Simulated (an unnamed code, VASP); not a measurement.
**Pt3S2: VASP beside the unnamed code**

```
CELL_PARAMETERS angstrom
4.19233 0.00000 0.00000
-2.09616 3.63066 0.00000
0.00000 0.00000 5.38481
ATOMIC_POSITIONS crystal
Pt 0.00000 0.00000 0.00000
Pt 0.33333 0.66667 0.64356
Pt 0.66667 0.33333 0.35644
S 0.33333 0.66667 0.20059
S 0.66667 0.33333 0.79941
```

Alike in both runs: functional PBE; k mesh 12 × 12 × 8; occupations gaussian, width 0.1 eV; no spin polarisation.

The unnamed code relaxed the structure, and its values are those at the end. VASP's run is a single point on that final structure, the one shown.

|  | VASP | unnamed code |
| --- | --- | --- |
| version | VASP 6.6.1 | unnamed code |
| potentials or method | VASP PAW PBE potentials, release 64 (Pt, S) | scalar-relativistic, plane waves, PAW |
| plane-wave cutoff (eV) | 520 | 420 |
| valence electrons in the cell | 42 | 66 |

```tsv
	VASP	unnamed code	unnamed code less VASP
gap on the k mesh at the Fermi level (eV)	none	none	-
pressure (GPa)	-0.2	0.0	+0.21
rms of the force components (eV/Å)	0.006	0.001	-0.0051
```

A gap of «none» marks a metal or a gap that the smearing closes. With one functional, cell and mesh, what is left measures potentials, basis and numerics. VASP's potentials hold 42 valence electrons a cell and the unnamed code's 66, so a difference there can come from the potentials and not from the codes.

Spin-orbit coupling is off throughout.

How long it took:

- unnamed code: 76 s of wall time on 1 thread of an Intel Xeon 6975P-C (Granite Rapids), started by `dft run input.yaml --threads 1 --pin off --max-ram 2560MiB --backend cpu --events-out ev --progress --plain --runs-dir out`.

Each run was timed once on a host shared with other jobs, which can slow it. The unnamed code's time covers its whole relaxation, of 6 steps. The unnamed code was a development build. These times show the scale of the cost.
